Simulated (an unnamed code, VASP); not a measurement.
**One calculation of SiSb, two programs**

```xyz
2
Lattice="0.0000 3.0852 3.0852 3.0852 0.0000 3.0852 3.0852 3.0852 0.0000" Properties=species:S:1:pos:R:3 pbc="T T T"
Si    0.0000    0.0000    0.0000
Sb    1.5426    1.5426    1.5426
```

Alike in both runs: functional PBE; k mesh 5 × 5 × 5; occupations methfessel-paxton of order 1, width 0.05 eV; no spin polarisation.

The unnamed code relaxed the structure, and its values are those at the end. VASP's run is a single point on that final structure, the one shown.

|  | VASP | unnamed code |
| --- | --- | --- |
| version | VASP 6.6.1 | unnamed code |
| potentials or method | VASP PAW PBE potentials, release 64 (Si, Sb), cutoff 500 eV | PAW plane waves |
| valence electrons in the cell | 9 | 19 |

|  | VASP | unnamed code | unnamed code less VASP |
| --- | --- | --- | --- |
| gap on the k mesh at the Fermi level (eV) | none | none | - |
| pressure (GPa) | 0.2 | 0.0 | -0.13 |

A gap of «none» marks a metal or a gap that the smearing closes. The functional is the same, so the differences come from potentials, cutoffs and numerics. VASP's potentials hold 9 valence electrons a cell and the unnamed code's 19, so a difference there can come from the potentials and not from the codes.

Spin-orbit coupling is off throughout.

Time and hardware:

- unnamed code: 4.5 s of wall time on 1 thread of an Arm Neoverse V2, started by `dft run input.yaml --threads 1 --pin off --max-ram 2560MiB --backend cpu --events-out ev --progress --plain --runs-dir out`.

Each run was timed once on a shared host, so it is rough. The unnamed code's time covers its whole relaxation, of 4 steps. The unnamed code was a development build.
